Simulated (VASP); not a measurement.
# Na3HSe (Pm-3m) in VASP: further runs

Runs on Na3HSe. Level: r2SCAN. Tasks: single point.

All numbers are computed with VASP 6.6.1; they aren't measurements. Logs are shortened: lines on timing, memory, paths and dates and some standing lists are left out, and cuts for length are marked.

## Step 1: The cell of the first run

The structure is cubic, space group Pm-3m (No. 221). The conventional cell has a = 4.543 Å, b = 4.543 Å, c = 4.543 Å, α = 90.00°, β = 90.00°, γ = 90.00°. Na (site symmetry 4/mmm) has 2 H at 2.27 Å within 3.0 Å. Within 3.0 Å of H (site symmetry m-3m) lie 6 Na at 2.27 Å. Within 4.2 Å of Se (site symmetry m-3m) lie 12 Na at 3.21 Å and 8 H at 3.93 Å.

## Step 2: Single point, r2SCAN (18.75 Å³/atom)

File POSCAR:

```
Na3HSe
1.0
    4.5429636862      0.0000000000      0.0000000000
    0.0000000000      4.5429636862      0.0000000000
    0.0000000000      0.0000000000      4.5429636862
Na H Se
3 1 1
Direct
    0.0000000000      0.5000000000      0.5000000000
    0.5000000000      0.0000000000      0.5000000000
    0.5000000000      0.5000000000      0.0000000000
    0.5000000000      0.5000000000      0.5000000000
    0.0000000000      0.0000000000      0.0000000000
```

File INCAR.step1:

```
  PREC = Accurate
  ENCUT = 550
  ISMEAR = 0
  SIGMA = 0.05
  LREAL = F
  LASPH = T
  NELM = 120
  NBANDS = 22
  GGA = PE
  ALGO = Normal
  EDIFF = 1E-5
  LWAVE = T
  LCHARG = F
  GGA_COMPAT = F
```

File INCAR.step2:

```
  PREC = Accurate
  ENCUT = 550
  EDIFF = 1E-6
  ISMEAR = 0
  SIGMA = 0.05
  LREAL = F
  LASPH = T
  NELM = 120
  ALGO = Normal
  ISIF = 2
  LWAVE = F
  LCHARG = F
  METAGGA = R2SCAN
  LMIXTAU = T
  NBANDS = 22
  ISTART = 1
  GGA_COMPAT = F
```

File KPOINTS:

```
regular mesh
0
Gamma
  6 6 6
```

Potentials or basis: VASP PAW PBE potentials, release 64 (Na_pv, H, Se).

Started as:

```console
cat potpaw_PBE.64/Na_pv/POTCAR potpaw_PBE.64/H/POTCAR potpaw_PBE.64/Se/POTCAR > POTCAR
cp INCAR.step1 INCAR
mpirun -np 1 vasp_std > vasp.out
cp INCAR.step2 INCAR
mpirun -np 1 vasp_std > vasp.out
```

OUTCAR:

```text
PREC = Accurate
   ENCUT = 550
   EDIFF = 1E-6
   ISMEAR = 0
   LREAL = F
   LASPH = T
   NELM = 120
   ISIF = 2
   METAGGA = R2SCAN
   ISTART = 1

 ion  position               nearest neighbor table
   1  0.000  0.500  0.500-
   2  0.500  0.000  0.500-
   3  0.500  0.500  0.000-
   4  0.500  0.500  0.500-
   5  0.000  0.000  0.000-

  LATTYP: Found a simple cubic cell.
 ALAT       =     4.5429636862

  Lattice vectors:

 A1 = (   4.5429636862,   0.0000000000,   0.0000000000)
 A2 = (   0.0000000000,   4.5429636862,   0.0000000000)
 A3 = (   0.0000000000,   0.0000000000,   4.5429636862)

Analysis of symmetry for initial positions (statically):
=====================================================================
 Subroutine PRICEL returns:
 Original cell was already a primitive cell.

 Routine SETGRP: Setting up the symmetry group for a
 simple cubic supercell.

 Subroutine GETGRP returns: Found 48 space group operations
 (whereof 48 operations were pure point group operations)
 out of a pool of 48 trial point group operations.

The static configuration has the point symmetry O_h .

Analysis of symmetry for dynamics (positions and initial velocities):
=====================================================================
 Subroutine PRICEL returns:
 Original cell was already a primitive cell.

 Routine SETGRP: Setting up the symmetry group for a
 simple cubic supercell.

 Subroutine GETGRP returns: Found 48 space group operations
 (whereof 48 operations were pure point group operations)
 out of a pool of 48 trial point group operations.

The dynamic configuration has the point symmetry O_h .

 Subroutine INISYM returns: Found 48 space group operations
 (whereof 48 operations are pure point group operations),
 and found     1 'primitive' translations

----------------------------------------------------------------------------------------

                                     Primitive cell

  volume of cell :      93.7600

  direct lattice vectors                    reciprocal lattice vectors
     4.542963686  0.000000000  0.000000000     0.220120624  0.000000000  0.000000000
     0.000000000  4.542963686  0.000000000     0.000000000  0.220120624  0.000000000
     0.000000000  0.000000000  4.542963686     0.000000000  0.000000000  0.220120624

  length of vectors
     4.542963686  4.542963686  4.542963686     0.220120624  0.220120624  0.220120624

  position of ions in fractional coordinates (direct lattice)
     0.000000000  0.500000000  0.500000000
     0.500000000  0.000000000  0.500000000
     0.500000000  0.500000000  0.000000000
     0.500000000  0.500000000  0.500000000
     0.000000000  0.000000000  0.000000000

  ion indices of the primitive-cell ions
   primitive index   ion index
                 1           1
                 2           2
                 3           3
                 4           4
                 5           5

----------------------------------------------------------------------------------------

 KPOINTS: regular mesh

Automatic generation of k-mesh.
 Grid dimensions read from file:
 generate k-points for:    6    6    6

 Generating k-lattice:

  Cartesian coordinates                     Fractional coordinates (reciprocal lattice)
     0.036686771  0.000000000  0.000000000     0.166666667  0.000000000  0.000000000
     0.000000000  0.036686771  0.000000000     0.000000000  0.166666667  0.000000000
     0.000000000  0.000000000  0.036686771     0.000000000  0.000000000  0.166666667

  Length of vectors
     0.036686771  0.036686771  0.036686771

  Shift w.r.t. Gamma in fractional coordinates (k-lattice)
     0.000000000  0.000000000  0.000000000

 Subroutine IBZKPT returns following result:
 ===========================================

 Found     20 irreducible k-points:

 Following reciprocal coordinates:
            Coordinates               Weight
  0.000000  0.000000  0.000000      1.000000
  0.166667  0.000000  0.000000      6.000000
  0.333333  0.000000  0.000000      6.000000
  0.500000  0.000000  0.000000      3.000000
  0.166667  0.166667  0.000000     12.000000
  0.333333  0.166667  0.000000     24.000000
[... 12 lines left out ...]
  0.500000  0.500000  0.333333      6.000000
  0.500000  0.500000  0.500000      1.000000
   k-points           NKPTS =     20   k-points in BZ     NKDIM =     20   number of bands    NBANDS=     22
   number of dos      NEDOS =    301   number of ions     NIONS =      5
   total plane-waves  NPLWV =  46656
   dimension x,y,z NGX =    36 NGY =   36 NGZ =   36
   dimension x,y,z NGXF=    72 NGYF=   72 NGZF=   72
   ions per type =               3   1   1
   NGX,Y,Z   is equivalent  to a cutoff of  13.17, 13.17, 13.17 a.u.
   NGXF,Y,Z  is equivalent  to a cutoff of  26.35, 26.35, 26.35 a.u.
 SYSTEM =  unknown system
   PREC   = accura    normal or accurate (medium, high low for compatibility)
   ISTART =      1    job   : 0-new  1-cont  2-samecut
   ICHARG =      0    charge: 1-file 2-atom 10-const
   ISPIN  =      1    spin polarized calculation?
   LNONCOLLINEAR =      F non collinear calculations
   LSORBIT =      F    spin-orbit coupling
   LASPH  =      T    aspherical Exc in radial PAW
   ENCUT  =  550.0 eV  40.42 Ry    6.36 a.u.   8.69  8.69  8.69*2*pi/ulx,y,z
   NELM   =    120;   NELMIN=  2; NELMDL=  0     # of ELM steps
   EDIFF  = 0.1E-05   stopping-criterion for ELM
   LREAL  =      F    real-space projection
   EDIFFG = 0.1E-04   stopping-criterion for IOM
   NSW    =      0    number of steps for IOM
   IBRION =     -1    ionic relax: 0-MD 1-quasi-New 2-CG
   NFREE  =      0    steps in history (QN), initial steepest desc. (CG)
   ISIF   =      2    stress and relaxation
   ISYM   =      2    0-nonsym 1-usesym 2-fastsym
   POTIM  = 0.5000    time-step for ionic-motion
   TEBEG  =    0.0;   TEEND  =   0.0 temperature during run
   PSTRESS=    0.0 pullay stress
   NELECT =      28.0000    total number of electrons
   NUPDOWN=      -1.0000    fix difference up-down
   EMIN   =  10.00;   EMAX   =-10.00  energy-range for DOS
   EFERMI =   0.00;   METHOD = LEGACY
   ISMEAR =     0;   SIGMA  =   0.05  broadening in eV -4-tet -1-fermi 0-gaus
   EFERMI_NEDOS =   21; number of points for ismear=-14 and -15
   IALGO  =     38    algorithm
   IMIX   =      4    mixing-type and parameters
     AMIX     =   0.40;   BMIX     =  1.00
     AMIX_MAG =   1.60;   BMIX_MAG =  1.00
  volume/ion in A,a.u.               =      18.75       126.54
  Fermi-wavevector in a.u.,A,eV,Ry     =   1.094263  2.067857 16.291762  1.197411
  Thomas-Fermi vector in A             =   2.230564
   LORBIT       =      0    0 simple, 1 ext, 2 COOP (PROOUT), +10 PAW based schemes
   METAGGA = R2SCAN    functional components
   LHFCALC =     F    Hartree Fock is set to
   AEXX    =    0.0000 exact exchange contribution
   IVDW    =     0    specifies the selected vdW correction
   LEPSILON=     F    determine dielectric tensor
   LRPA    =     F    only Hartree local field effects (RPA)
 non-spin polarized calculation
 Gauss-broadening in eV      SIGMA  =   0.05
  energy-cutoff  :      550.00
  volume of cell :       93.76
 maximum number of plane-waves:      2800
 NGX is ok and might be reduce to    36

 number of electron      27.9999941 magnetization

 Free energy of the ion-electron system (eV)
  ---------------------------------------------------
  ext. energy  EPLUGINS =         0.00000000
  ---------------------------------------------------
  free energy    TOTEN  =       -32.72057087 eV

  energy without entropy =      -32.72057087  energy(sigma->0) =      -32.72057087

 E-fermi :   0.5573     XC(G=0):  -8.7309

 val. band max:        0.3341951674   @ k =   0.5000   0.5000   0.0000
 cond. band min:       3.8343755590   @ k =   0.5000   0.0000   0.0000
 fundamental gap:      3.5001803916
 Fermi energy:         0.5572787686

 k-point     1 :       0.0000    0.0000    0.0000
  band No.  band energies     occupation
      1     -23.5465      2.00000
      2     -23.5465      2.00000
      3     -23.5465      2.00000
      4     -23.4875      2.00000
      5     -23.4875      2.00000
      6     -23.4875      2.00000
[... 14 lines left out ...]
     21      10.2050      0.00000
     22      10.2050      0.00000

 k-point     2 :       0.1667    0.0000    0.0000
  band No.  band energies     occupation
      1     -23.5427      2.00000
      2     -23.5427      2.00000
      3     -23.5413      2.00000
      4     -23.4887      2.00000
      5     -23.4887      2.00000
      6     -23.4879      2.00000
[... 14 lines left out ...]
     21      10.3953      0.00000
     22      10.5685      0.00000

 k-point     3 :       0.3333    0.0000    0.0000
  band No.  band energies     occupation
      1     -23.5334      2.00000
      2     -23.5334      2.00000
      3     -23.5264      2.00000
      4     -23.4927      2.00000
      5     -23.4927      2.00000
      6     -23.4889      2.00000
[... 14 lines left out ...]
     21      10.9357      0.00000
     22      11.0959      0.00000

 k-point     4 :       0.5000    0.0000    0.0000
  band No.  band energies     occupation
      1     -23.5272      2.00000
      2     -23.5272      2.00000
      3     -23.5095      2.00000
      4     -23.4964      2.00000
      5     -23.4964      2.00000
      6     -23.4956      2.00000
[... 14 lines left out ...]
     21      11.3991      0.00000
     22      11.3991      0.00000

 k-point     5 :       0.1667    0.1667    0.0000
  band No.  band energies     occupation
      1     -23.5461      2.00000
      2     -23.5388      2.00000
      3     -23.5305      2.00000
      4     -23.4954      2.00000
      5     -23.4896      2.00000
      6     -23.4832      2.00000
[... 14 lines left out ...]
     21       9.5099      0.00000
     22      11.0261      0.00000

 k-point     6 :       0.3333    0.1667    0.0000
  band No.  band energies     occupation
      1     -23.5409      2.00000
      2     -23.5292      2.00000
      3     -23.5172      2.00000
      4     -23.5049      2.00000
      5     -23.4929      2.00000
      6     -23.4835      2.00000
[... 14 lines left out ...]
     21       9.6686      0.00000
     22      11.2230      0.00000

 k-point     7 :       0.5000    0.1667    0.0000
  band No.  band energies     occupation
      1     -23.5318      2.00000
      2     -23.5226      2.00000
      3     -23.5215      2.00000
      4     -23.4987      2.00000
      5     -23.4963      2.00000
      6     -23.4962      2.00000
[... 224 lines left out ...]
      6     -23.4766      2.00000
[... 14 lines left out ...]
     21       9.5534      0.00000
     22      12.4875      0.00000

 k-point    17 :       0.3333    0.3333    0.3333
  band No.  band energies     occupation
      1     -23.5693      2.00000
      2     -23.5288      2.00000
      3     -23.5288      2.00000
      4     -23.5286      2.00000
      5     -23.4738      2.00000
      6     -23.4738      2.00000
[... 14 lines left out ...]
     21      10.4707      0.00000
     22      12.4543      0.00000

 k-point    18 :       0.5000    0.3333    0.3333
  band No.  band energies     occupation
      1     -23.5743      2.00000
      2     -23.5362      2.00000
      3     -23.5333      2.00000
      4     -23.5286      2.00000
      5     -23.4717      2.00000
      6     -23.4629      2.00000
[... 14 lines left out ...]
     21      11.2337      0.00000
     22      13.3067      0.00000

 k-point    19 :       0.5000    0.5000    0.3333
  band No.  band energies     occupation
      1     -23.5816      2.00000
      2     -23.5406      2.00000
      3     -23.5344      2.00000
      4     -23.5344      2.00000
      5     -23.4618      2.00000
      6     -23.4618      2.00000
[... 14 lines left out ...]
     21      11.3702      0.00000
     22      12.9348      0.00000

 k-point    20 :       0.5000    0.5000    0.5000
  band No.  band energies     occupation
      1     -23.5903      2.00000
      2     -23.5403      2.00000
      3     -23.5403      2.00000
      4     -23.5403      2.00000
      5     -23.4564      2.00000
      6     -23.4564      2.00000
[... 14 lines left out ...]
     21      12.2998      0.00000
     22      12.6494      0.00000

------------------------ aborting loop because EDIFF is reached ----------------------------------------

  FORCE on cell =-STRESS in cart. coord.  units (eV):
  Direction    XX          YY          ZZ          XY          YZ          ZX
  --------------------------------------------------------------------------------------
  -------------------------------------------------------------------------------------
  Total       -0.5828213     -0.5828213     -0.5828213     -0.0000000     -0.0000000     -0.0000000
  in kB       -9.9592853     -9.9592853     -9.9592853     -0.0000000     -0.0000000     -0.0000000
  external PRESSURE =      -9.9592853 kB  Pullay stress =       0.0000000 kB

 VOLUME and BASIS-vectors are now :
 -----------------------------------------------------------------------------
  energy-cutoff  :      550.00
  volume of cell :       93.76
      direct lattice vectors                 reciprocal lattice vectors
     4.542963686  0.000000000  0.000000000     0.220120624  0.000000000  0.000000000
     0.000000000  4.542963686  0.000000000     0.000000000  0.220120624  0.000000000
     0.000000000  0.000000000  4.542963686     0.000000000  0.000000000  0.220120624

 POSITION                                       TOTAL-FORCE (eV/Angst)
 -----------------------------------------------------------------------------------
      0.00000      2.27148      2.27148         0.000000      0.000000      0.000000
      2.27148      0.00000      2.27148         0.000000      0.000000      0.000000
      2.27148      2.27148      0.00000         0.000000      0.000000      0.000000
      2.27148      2.27148      2.27148         0.000000      0.000000      0.000000
      0.00000      0.00000      0.00000         0.000000      0.000000      0.000000
 -----------------------------------------------------------------------------------
    total drift:                                0.000000      0.000000      0.000000

  FREE ENERGIE OF THE ION-ELECTRON SYSTEM (eV)
  ---------------------------------------------------
  free  energy   TOTEN  =       -32.7205708662 eV

  energy  without entropy=      -32.7205708662  energy(sigma->0) =      -32.72057087
```

It took 87 s on 1 thread of Intel Xeon 8481C, shared host; peak memory 0.23 GiB.

Results:

- Free energy: -32.7206 eV
- Pressure: -1.0 GPa
- Band gap on the k mesh: 3.50 eV (least direct gap 3.63 eV)

Levels at points of the mesh, in eV from the valence-band top:
| k point | band 12 | band 13 | band 14 | band 15 | band 16 | band 17 |
| --- | --- | --- | --- | --- | --- | --- |
| (0.00, 0.00, 0.00) | -0.29 | -0.29 | -0.29 | 4.98 | 5.68 | 5.68 |
| (0.50, 0.00, 0.00) | -0.54 | -0.13 | -0.13 | 3.50 | 6.36 | 6.40 |
| (0.50, 0.50, 0.00) | -1.57 | -1.57 | 0.00 | 5.67 | 6.69 | 6.81 |
| (0.50, 0.50, 0.50) | -1.18 | -1.18 | -1.18 | 4.17 | 4.17 | 4.17 |

Caveat: the PAW data sets were made with another functional, which shifts forces and pressure a little. A k mesh can miss the band edges.

(Part 1 of 2 ends here.)
